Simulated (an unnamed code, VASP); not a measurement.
**One calculation of TeAs3F, two programs**

Contents of INCAR:

```
ALGO     = Normal         # electronic algorithm
EDIFF    = 1E-7           # SCF threshold, eV
EDIFFG   = -0.01          # ionic threshold
ENCUT    = 600            # plane-wave cutoff, eV
GGA      = PE             # functional
GGA_COMPAT= F            
IBRION   = 2              # ionic algorithm
ISIF     = 3              # what is computed and relaxed
ISMEAR   = 0              # smearing method
LASPH    = T              # aspherical terms in the spheres
LCHARG   = F              # write CHGCAR
LREAL    = F              # projectors in reciprocal space
LWAVE    = F              # write WAVECAR
NELM     = 120            # most SCF steps
NELMIN   = 4            
NSW      = 100            # ionic steps
PREC     = Accurate       # precision mode
SIGMA    = 0.1            # smearing width, eV
```

The input KPOINTS:

```
k-points
0
Gamma
  6 6 8
```

File POSCAR:

```
TeAs3F
1.0
    5.8807871089      0.0000000000      0.0000000000
   -2.9403935544      5.0929110305      0.0000000000
    0.0000000000      0.0000000000      4.7388680874
Te As F
1 3 1
Direct
    0.3333333333      0.6666666667      0.5000000000
    0.1867348997      0.8132651003      0.0000000000
    0.1867348997      0.3734697994      0.0000000000
    0.6265302006      0.8132651003      0.0000000000
    0.0000000000      0.0000000000      0.5000000000
```

Input for the unnamed code:

```yaml
crystal:
  lattice:
    - [5.8807871089, 0.0, 0.0]
    - [-2.9403935544, 5.0929110305, 0.0]
    - [0.0, 0.0, 4.7388680874]
  atoms:
    - { symbol: Te, position: [0.3333333333, 0.6666666667, 0.5] }
    - { symbol: As, position: [0.1867348997, 0.8132651003, 0.0] }
    - { symbol: As, position: [0.1867348997, 0.3734697994, 0.0] }
    - { symbol: As, position: [0.6265302006, 0.8132651003, 0.0] }
    - { symbol: F, position: [0.0, 0.0, 0.5] }
basis:
  ecutwfc: 420
kpoints:
  mp_grid: { grid: [6, 6, 8] }
hamiltonian:
  xc: pbe
scf:
  occupations: { method: gaussian, width: 0.1 }
output:
  forces: true
  stress: true
  eigenvalues: true
relax:
  adjacent_minimum: "off"
  f_tol: 0.01
  max_steps: 80
  cell: { stress_tol: 0.05 }
```

Alike in both runs: task relaxation of cell and atoms; functional PBE; k mesh 6 × 6 × 8; occupations gaussian, width 0.1 eV; no spin polarisation.

|  | VASP | unnamed code |
| --- | --- | --- |
| version | VASP 6.6.1 | unnamed code |
| potentials or method | VASP PAW PBE potentials, release 64 (Te, As, F) | scalar-relativistic, plane waves, PAW |
| plane-wave cutoff (eV) | 600 | 420 |
| valence electrons in the cell | 28 | 68 |

VASP gave:

- gap on the k mesh at the Fermi level, each at its own relaxed structure (eV): none
- relaxed volume (Å³/atom): 28.81
- relaxed length of the cell vector where the two differ most in proportion (Å): 5.849

Question: Which values does the unnamed code return?

Answer: gap on the k mesh at the Fermi level, each at its own relaxed structure (eV): none; relaxed volume (Å³/atom): 28.99; relaxed length of the cell vector where the two differ most in proportion (Å): 5.867.

A gap of «none» marks a metal or a gap that the smearing closes. VASP's potentials hold 28 valence electrons a cell and the unnamed code's 68, so a difference there can come from the potentials and not from the codes.

Neither program's run includes spin-orbit coupling.

Time and hardware:

|  | unnamed code | VASP |
| --- | --- | --- |
| wall time | 292 s | not given |
| run on | 1 thread | 1 core |
| processor | Arm Neoverse N1 | Intel Xeon 8259CL |
| launch command | `dft run input.yaml --threads 1 --pin off --max-ram 2560MiB --backend cpu --events-out ev --progress --plain --runs-dir out` | `mpirun -np 1 vasp_std > vasp.out` |

Each run was timed once on a host shared with other jobs, which can slow it. The unnamed code's time covers its whole relaxation, of 8 steps. The unnamed code was a development build.
